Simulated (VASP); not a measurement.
# AlN (P6_3mc) in VASP: relaxation of the atoms with PBE

Aim: the relaxation of the atoms of AlN with PBE.

Everything below comes from runs of VASP 6.6.1. Logs are shortened: lines on timing, memory, paths and dates and some standing lists are left out, and cuts for length are marked.

## (1) The cell of the first run

The structure is hexagonal, space group P6_3mc (No. 186). The conventional cell has a = 3.130 Å, b = 3.130 Å, c = 5.017 Å, α = 90.00°, β = 90.00°, γ = 120.00°. Al (site symmetry 3m) has 4 N at 1.90 to 1.91 Å within 2.5 Å. N (site symmetry 3m) has 4 Al at 1.90 to 1.91 Å within 2.5 Å.

## (2) Relaxation of the atoms, PBE

INCAR

```
SYSTEM = AlN
ALGO     = Normal         ! electronic algorithm
EDIFF    = 1E-7           ! SCF threshold, eV
EDIFFG   = -0.01          ! ionic threshold
ENCUT    = 520            ! plane-wave cutoff, eV
GGA      = PE             ! functional
IBRION   = 2              ! ionic algorithm
ISIF     = 2              ! what is computed and relaxed
ISMEAR   = -1             ! smearing method
LASPH    = .True.         ! aspherical terms in the spheres
LCHARG   = .False.        ! write CHGCAR
LREAL    = Auto         
LWAVE    = .False.        ! write WAVECAR
NELM     = 100            ! most SCF steps
NSW      = 80             ! ionic steps
PREC     = Accurate       ! precision mode
SIGMA    = 0.01           ! smearing width, eV
```

KPOINTS

```
Automatic mesh
0
Gamma
  1 1 1
  0.25 0.25 0.25
```

POSCAR

```
AlN
1.0
    6.2595139326      0.0000000578      0.0000000000
   -3.1297570163      5.4208980521      0.0000000000
    0.0000000000      0.0000000000     10.0348065068
Al N
16 16
Direct
    0.3333333334      0.1666666666      0.2496176868
    0.1666666666      0.3333333334      0.4996176868
    0.3333333334      0.1666666666      0.7496176868
    0.1666666666      0.3333333334      0.9996176868
    0.3333333334      0.6666666666      0.2496176868
    0.1666666666      0.8333333333      0.4996176868
    0.3333333334      0.6666666666      0.7496176868
    0.1666666666      0.8333333333      0.9996176868
    0.8333333333      0.1666666666      0.2496176868
    0.6666666666      0.3333333334      0.4996176868
    0.8333333333      0.1666666666      0.7496176868
    0.6666666666      0.3333333334      0.9996176868
    0.8333333333      0.6666666666      0.2496176868
    0.6666666666      0.8333333333      0.4996176868
    0.8333333333      0.6666666666      0.7496176868
    0.6666666666      0.8333333333      0.9996176868
    0.3333333334      0.1666666666      0.4403823132
    0.1666666666      0.3333333334      0.1903823132
    0.3333333334      0.1666666666      0.9403823132
    0.1666666666      0.3333333334      0.6903823132
    0.3333333334      0.6666666666      0.4403823132
    0.1666666666      0.8333333333      0.1903823132
    0.3333333334      0.6666666666      0.9403823132
    0.1666666666      0.8333333333      0.6903823132
    0.8333333333      0.1666666666      0.4403823132
    0.6666666666      0.3333333334      0.1903823132
    0.8333333333      0.1666666666      0.9403823132
    0.6666666666      0.3333333334      0.6903823132
    0.8333333333      0.6666666666      0.4403823132
    0.6666666666      0.8333333333      0.1903823132
    0.8333333333      0.6666666666      0.9403823132
    0.6666666666      0.8333333333      0.6903823132
```

Potentials or basis: VASP PAW PBE potentials, release 64 (Al, N).

The run is started by

```
cat potpaw_PBE.64/Al/POTCAR potpaw_PBE.64/N/POTCAR > POTCAR
mpirun -np 1 vasp_std > vasp.out
```

OUTCAR:

```text
SYSTEM = AlN
   EDIFF = 1E-7
   EDIFFG = -0.01
   ENCUT = 520
   GGA = PE
   IBRION = 2
   ISIF = 2
   ISMEAR = -1
   LASPH = .True.
   LREAL = Auto
   NELM = 100
   NSW = 80
   PREC = Accurate

 ion  position               nearest neighbor table
   1  0.333  0.167  0.250-  26 1.90  22 1.90  18 1.90  17 1.91  10 3.09  12 3.09   6 3.09   8 3.09
                             2 3.09   4 3.09   9 3.13  13 3.13   5 3.13   5 3.13  13 3.13   9 3.13
   2  0.167  0.333  0.500-  21 1.90  25 1.90  17 1.90  20 1.91   5 3.09   7 3.09   9 3.09  11 3.09
                             1 3.09   3 3.09   6 3.13  14 3.13  10 3.13  10 3.13  14 3.13   6 3.13
   3  0.333  0.167  0.750-  28 1.90  24 1.90  20 1.90  19 1.91  10 3.09  12 3.09   6 3.09   8 3.09
                             2 3.09   4 3.09  11 3.13  15 3.13   7 3.13   7 3.13  15 3.13  11 3.13
   4  0.167  0.333  1.000-  23 1.90  27 1.90  19 1.90  18 1.91   5 3.09   7 3.09   9 3.09  11 3.09
                             1 3.09   3 3.09   8 3.13  16 3.13  12 3.13  12 3.13  16 3.13   8 3.13
   5  0.333  0.667  0.250-  18 1.90  30 1.90  22 1.90  21 1.91   2 3.09   4 3.09  14 3.09  16 3.09
                             6 3.09   8 3.09  13 3.13   9 3.13   1 3.13   1 3.13   9 3.13  13 3.13
   6  0.167  0.833  0.500-  17 1.90  29 1.90  21 1.90  24 1.91   1 3.09   3 3.09  13 3.09  15 3.09
                             5 3.09   7 3.09   2 3.13  10 3.13  14 3.13  14 3.13  10 3.13   2 3.13
   7  0.333  0.667  0.750-  20 1.90  32 1.90  24 1.90  23 1.91   2 3.09   4 3.09  14 3.09  16 3.09
                             6 3.09   8 3.09  15 3.13  11 3.13   3 3.13   3 3.13  11 3.13  15 3.13
   8  0.167  0.833  1.000-  19 1.90  31 1.90  23 1.90  22 1.91   1 3.09   3 3.09  13 3.09  15 3.09
                             5 3.09   7 3.09   4 3.13  12 3.13  16 3.13  16 3.13  12 3.13   4 3.13
   9  0.833  0.167  0.250-  30 1.90  18 1.90  26 1.90  25 1.91  14 3.09  16 3.09   2 3.09   4 3.09
[... 38 lines left out ...]
 A1 = (   6.2595139326,   0.0000000578,   0.0000000000)
 A2 = (  -3.1297570163,   5.4208980521,   0.0000000000)
 A3 = (   0.0000000000,   0.0000000000,  10.0348065068)

Analysis of symmetry for initial positions (statically):
=====================================================================
 Subroutine PRICEL returns following result:

  LATTYP: Found a hexagonal cell.
 ALAT       =     3.1297569663
 C/A-ratio  =     1.6031287117

  Lattice vectors:

 A1 = (   3.1297569663,   0.0000000289,   0.0000000000)
 A2 = (  -1.5648785085,   2.7104490266,   0.0000000000)
 A3 = (   0.0000000000,   0.0000000000,   5.0174032534)

   8 primitive cells build up your supercell.

 Routine SETGRP: Setting up the symmetry group for a
 hexagonal supercell.

 Subroutine GETGRP returns: Found 12 space group operations
 (whereof  6 operations were pure point group operations)
 out of a pool of 24 trial point group operations.

The static configuration has the point symmetry C_3v.
 The point group associated with its full space group is C_6v.

Analysis of symmetry for dynamics (positions and initial velocities):
=====================================================================
 Subroutine PRICEL returns following result:

  LATTYP: Found a hexagonal cell.
 ALAT       =     3.1297569663
 C/A-ratio  =     1.6031287117

  Lattice vectors:

 A1 = (   3.1297569663,   0.0000000289,   0.0000000000)
 A2 = (  -1.5648785085,   2.7104490266,   0.0000000000)
 A3 = (   0.0000000000,   0.0000000000,   5.0174032534)

   8 primitive cells build up your supercell.

 Routine SETGRP: Setting up the symmetry group for a
 hexagonal supercell.

 Subroutine GETGRP returns: Found 12 space group operations
 (whereof  6 operations were pure point group operations)
 out of a pool of 24 trial point group operations.

The dynamic configuration has the point symmetry C_3v.
 The point group associated with its full space group is C_6v.

 Subroutine INISYM returns: Found 12 space group operations
 (whereof  6 operations are pure point group operations),
 and found     8 'primitive' translations

----------------------------------------------------------------------------------------

                                     Primitive cell

  volume of cell :      42.5629

  direct lattice vectors                    reciprocal lattice vectors
     3.129756966  0.000000029  0.000000000     0.319513625  0.184471282  0.000000000
    -1.564878508  2.710449027  0.000000000    -0.000000003  0.368942557  0.000000000
     0.000000000  0.000000000  5.017403253     0.000000000  0.000000000  0.199306284

  length of vectors
     3.129756966  3.129756967  5.017403253     0.368942557  0.368942557  0.199306284

  position of ions in fractional coordinates (direct lattice)
     0.666666667  0.333333333  0.499235374
     0.333333333  0.666666667  0.999235374
     0.666666667  0.333333333  0.880764626
     0.333333333  0.666666667  0.380764626

  ion indices of the primitive-cell ions
   primitive index   ion index
                 1           1
                 2           2
                 3          17
                 4          18

----------------------------------------------------------------------------------------

 KPOINTS: Automatic mesh

Automatic generation of k-mesh.
 Grid dimensions read from file:
 generate k-points for:    1    1    1

 Generating k-lattice:

  Cartesian coordinates                     Fractional coordinates (reciprocal lattice)
     0.159756813  0.092235641  0.000000000     1.000000000  0.000000000  0.000000000
    -0.000000002  0.184471279  0.000000000     0.000000000  1.000000000  0.000000000
     0.000000000  0.000000000  0.099653142     0.000000000  0.000000000  1.000000000

  Length of vectors
     0.184471279  0.184471279  0.099653142

  Shift w.r.t. Gamma in fractional coordinates (k-lattice)
     0.250000000  0.250000000  0.250000000

 Subroutine IBZKPT returns following result:
 ===========================================

 Found      1 irreducible k-points:

 Following reciprocal coordinates:
            Coordinates               Weight
  0.250000  0.250000  0.250000     12.000000
   k-points           NKPTS =      1   k-points in BZ     NKDIM =      1   number of bands    NBANDS=     81
   number of dos      NEDOS =    301   number of ions     NIONS =     32
   total plane-waves  NPLWV = 184320
   dimension x,y,z NGX =    48 NGY =   48 NGZ =   80
   dimension x,y,z NGXF=    96 NGYF=   96 NGZF=  160
   ions per type =              16  16
   NGX,Y,Z   is equivalent  to a cutoff of  12.75, 12.75, 13.25 a.u.
   NGXF,Y,Z  is equivalent  to a cutoff of  25.50, 25.50, 26.51 a.u.
 SYSTEM =  AlN
   PREC   = accura    normal or accurate (medium, high low for compatibility)
   ISTART =      0    job   : 0-new  1-cont  2-samecut
   ICHARG =      2    charge: 1-file 2-atom 10-const
   ISPIN  =      1    spin polarized calculation?
   LNONCOLLINEAR =      F non collinear calculations
   LSORBIT =      F    spin-orbit coupling
   LASPH  =      T    aspherical Exc in radial PAW
   ENCUT  =  520.0 eV  38.22 Ry    6.18 a.u.  11.64 11.64 18.66*2*pi/ulx,y,z
   NELM   =    100;   NELMIN=  2; NELMDL= -5     # of ELM steps
   EDIFF  = 0.1E-06   stopping-criterion for ELM
   LREAL  =      T    real-space projection
   EDIFFG = -.1E-01   stopping-criterion for IOM
   NSW    =     80    number of steps for IOM
   IBRION =      2    ionic relax: 0-MD 1-quasi-New 2-CG
   NFREE  =      1    steps in history (QN), initial steepest desc. (CG)
   ISIF   =      2    stress and relaxation
   ISYM   =      2    0-nonsym 1-usesym 2-fastsym
   POTIM  = 0.5000    time-step for ionic-motion
   TEBEG  =    0.0;   TEEND  =   0.0 temperature during run
   PSTRESS=    0.0 pullay stress
   NELECT =     128.0000    total number of electrons
   NUPDOWN=      -1.0000    fix difference up-down
   EMIN   =  10.00;   EMAX   =-10.00  energy-range for DOS
   EFERMI =   0.00;   METHOD = LEGACY
   ISMEAR =    -1;   SIGMA  =   0.01  broadening in eV -4-tet -1-fermi 0-gaus
   EFERMI_NEDOS =   21; number of points for ismear=-14 and -15
   IALGO  =     38    algorithm
   IMIX   =      4    mixing-type and parameters
     AMIX     =   0.40;   BMIX     =  1.00
     AMIX_MAG =   1.60;   BMIX_MAG =  1.00
  volume/ion in A,a.u.               =      10.64        71.81
  Fermi-wavevector in a.u.,A,eV,Ry     =   1.181511  2.232733 18.993310  1.395969
  Thomas-Fermi vector in A             =   2.317783
   LORBIT       =      0    0 simple, 1 ext, 2 COOP (PROOUT), +10 PAW based schemes
   GGA     = PE    functional components
   LHFCALC =     F    Hartree Fock is set to
   AEXX    =    0.0000 exact exchange contribution
   IVDW    =     0    specifies the selected vdW correction
   LEPSILON=     F    determine dielectric tensor
   LRPA    =     F    only Hartree local field effects (RPA)
 conjugate gradient relaxation of ions
 non-spin polarized calculation
  energy-cutoff  :      520.00
  volume of cell :      340.50
 maximum number of plane-waves:      9148
 NGX is ok and might be reduce to    48

--------------------------------------- Ionic step        1  -------------------------------------------

 number of electron     127.9999982 magnetization

 Free energy of the ion-electron system (eV)
  ---------------------------------------------------
  ext. energy  EPLUGINS =         0.00000000
  ---------------------------------------------------
  free energy    TOTEN  =      -241.32990828 eV

  energy without entropy =     -241.32990828  energy(sigma->0) =     -241.32990828

------------------------ aborting loop because EDIFF is reached ----------------------------------------

  FORCE on cell =-STRESS in cart. coord.  units (eV):
  Direction    XX          YY          ZZ          XY          YZ          ZX
  --------------------------------------------------------------------------------------
  -------------------------------------------------------------------------------------
  Total       -3.9225571     -3.9225571      3.7735215     -0.0000000      0.0000000      0.0000000
  in kB      -18.4569105    -18.4569105     17.7556490     -0.0000000      0.0000000      0.0000000
  external PRESSURE =      -6.3860573 kB  Pullay stress =       0.0000000 kB
[... 119 lines left out ...]
--------------------------------------- Ionic step        3  -------------------------------------------

 number of electron     127.9999985 magnetization

 Free energy of the ion-electron system (eV)
  ---------------------------------------------------
  ext. energy  EPLUGINS =         0.00000000
  ---------------------------------------------------
  free energy    TOTEN  =      -241.33742909 eV

  energy without entropy =     -241.33742909  energy(sigma->0) =     -241.33742909

 E-fermi :   5.8608     XC(G=0): -10.8436

 val. band max:        5.5532782519   @ k =   0.2500   0.2500   0.2500
 cond. band min:      11.3121727151   @ k =   0.2500   0.2500   0.2500
 fundamental gap:      5.7588944632
 Fermi energy:         5.8607955735

 k-point     1 :       0.2500    0.2500    0.2500
  band No.  band energies     occupation
      1      -8.5418      2.00000
      2      -8.1370      2.00000
      3      -7.9113      2.00000
      4      -7.9113      2.00000
      5      -7.5758      2.00000
      6      -7.5758      2.00000
[... 68 lines left out ...]
     75      12.9775      0.00000
     76      12.9775      0.00000
 [bands above 76 left out]

------------------------ aborting loop because EDIFF is reached ----------------------------------------

  FORCE on cell =-STRESS in cart. coord.  units (eV):
  Direction    XX          YY          ZZ          XY          YZ          ZX
  --------------------------------------------------------------------------------------
  -------------------------------------------------------------------------------------
  Total       -4.6161463     -4.6161463      5.3735470     -0.0000000      0.0000000      0.0000000
  in kB      -21.7204735    -21.7204735     25.2842911     -0.0000000      0.0000000      0.0000000
  external PRESSURE =      -6.0522186 kB  Pullay stress =       0.0000000 kB
[... 47 lines left out ...]
  FREE ENERGIE OF THE ION-ELECTRON SYSTEM (eV)
  ---------------------------------------------------
  free  energy   TOTEN  =      -241.3374290856 eV

  energy  without entropy=     -241.3374290856  energy(sigma->0) =     -241.33742909

 reached required accuracy - stopping structural energy minimisation
```

Run time: 2.9 min. Hardware: 1 thread of Intel Xeon Platinum 8259CL at 2.50GHz (Skylake/Cascade Lake), shared host; peak memory 0.46 GiB.

Results:

```
Free energy               : -241.3374 eV
Energy gained by relaxing : 0.2 meV/atom
Ionic steps               : 3
Pressure after relaxing   : -0.6 GPa
Band gap on the k mesh    : 5.76 eV
```

Stress tensor (GPa, compression positive):
```
-2.17  0.00  0.00
 0.00 -2.17  0.00
 0.00  0.00  2.53
```

Step by step:
```tsv
step	energy change (eV)	largest force (eV/Å)	pressure (GPa)
1	0.0000	0.1086	-0.64
2	-0.0071	0.0246	-0.60
3	-0.0075	0.0003	-0.61
```

Final structure:
```cif
data_structure
_symmetry_space_group_name_H-M 'P 1'
_symmetry_Int_Tables_number 1
_cell_length_a 6.2595
_cell_length_b 6.2595
_cell_length_c 10.0348
_cell_angle_alpha 90.000
_cell_angle_beta 90.000
_cell_angle_gamma 120.000
_cell_volume 340.50
loop_
_atom_site_label
_atom_site_type_symbol
_atom_site_fract_x
_atom_site_fract_y
_atom_site_fract_z
_atom_site_occupancy
Al1 Al 0.33333 0.16667 0.25005 1
Al2 Al 0.16667 0.33333 0.50005 1
Al3 Al 0.33333 0.16667 0.75005 1
Al4 Al 0.16667 0.33333 0.00005 1
Al5 Al 0.33333 0.66667 0.25005 1
Al6 Al 0.16667 0.83333 0.50005 1
Al7 Al 0.33333 0.66667 0.75005 1
Al8 Al 0.16667 0.83333 0.00005 1
Al9 Al 0.83333 0.16667 0.25005 1
Al10 Al 0.66667 0.33333 0.50005 1
Al11 Al 0.83333 0.16667 0.75005 1
Al12 Al 0.66667 0.33333 0.00005 1
Al13 Al 0.83333 0.66667 0.25005 1
Al14 Al 0.66667 0.83333 0.50005 1
Al15 Al 0.83333 0.66667 0.75005 1
Al16 Al 0.66667 0.83333 0.00005 1
N1 N 0.33333 0.16667 0.43995 1
N2 N 0.16667 0.33333 0.18995 1
N3 N 0.33333 0.16667 0.93995 1
N4 N 0.16667 0.33333 0.68995 1
N5 N 0.33333 0.66667 0.43995 1
N6 N 0.16667 0.83333 0.18995 1
N7 N 0.33333 0.66667 0.93995 1
N8 N 0.16667 0.83333 0.68995 1
N9 N 0.83333 0.16667 0.43995 1
N10 N 0.66667 0.33333 0.18995 1
N11 N 0.83333 0.16667 0.93995 1
N12 N 0.66667 0.33333 0.68995 1
N13 N 0.83333 0.66667 0.43995 1
N14 N 0.66667 0.83333 0.18995 1
N15 N 0.83333 0.66667 0.93995 1
N16 N 0.66667 0.83333 0.68995 1
```

Levels at points of the mesh, in eV from the valence-band top:
```
           k point  band 62  band 63  band 64  band 65  band 66  band 67
(0.25, 0.25, 0.25)    -0.37    -0.24     0.00     5.76     6.34     6.50
```

Caveat: the k points lie up to 1.16 Å⁻¹ apart; a shifted mesh leaves out Γ, where band edges can lie.
